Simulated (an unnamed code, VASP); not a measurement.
## Two plane-wave programs on BeSe2

```
CELL_PARAMETERS angstrom
0.00000 3.38290 3.38290
3.38290 0.00000 3.38290
3.38290 3.38290 0.00000
ATOMIC_POSITIONS crystal
Be 0.25000 0.25000 0.25000
Se 0.75000 0.75000 0.75000
Se 0.00000 0.00000 0.00000
```

Alike in both runs: task relaxation of cell and atoms; functional PBE; k mesh 4 × 4 × 4; occupations gaussian, width 0.1 eV; no spin polarisation.

|  | VASP | unnamed code |
| --- | --- | --- |
| version | VASP 6.6.1 | unnamed code |
| potentials or method | VASP PAW PBE potentials, release 64 (Be, Se), cutoff 600 eV | scalar-relativistic, plane waves, PAW |
| valence electrons in the cell | 14 | 34 |

```csv
,VASP,unnamed code,unnamed code less VASP
"gap on the k mesh at the Fermi level, each at its own relaxed structure (eV)",none,none,-
relaxed volume (Å³/atom),21.11,21.11,+0.001
relaxed length of the cell vector where the two differ most in proportion (Å),4.474,4.474,+0.0001
```

A gap of «none» marks a metal or a gap that the smearing closes. VASP's potentials hold 14 valence electrons a cell and the unnamed code's 34, so a difference there can come from the potentials and not from the codes.

The k mesh is coarse, so the values compare programs but aren't converged. Noted on VASP's run: the volume moved by over 15 %.

Cost of the runs:

|  | VASP | unnamed code |
| --- | --- | --- |
| wall time | not given | 11 s |
| run on | 1 core | 1 thread |
| processor | Intel Xeon 8259CL | Intel Xeon Platinum 8488C (Sapphire Rapids) |
| launch command | `mpirun -np 1 vasp_std > vasp.out` | `dft run input.yaml --threads 1 --pin off --max-ram 2048MiB --backend cpu --events-out ev --progress --plain --runs-dir out` |

Each run was timed once on a host shared with other jobs, which can slow it. The unnamed code's time covers its whole relaxation, of 5 steps. The unnamed code was a development build. These times show the scale of the cost.
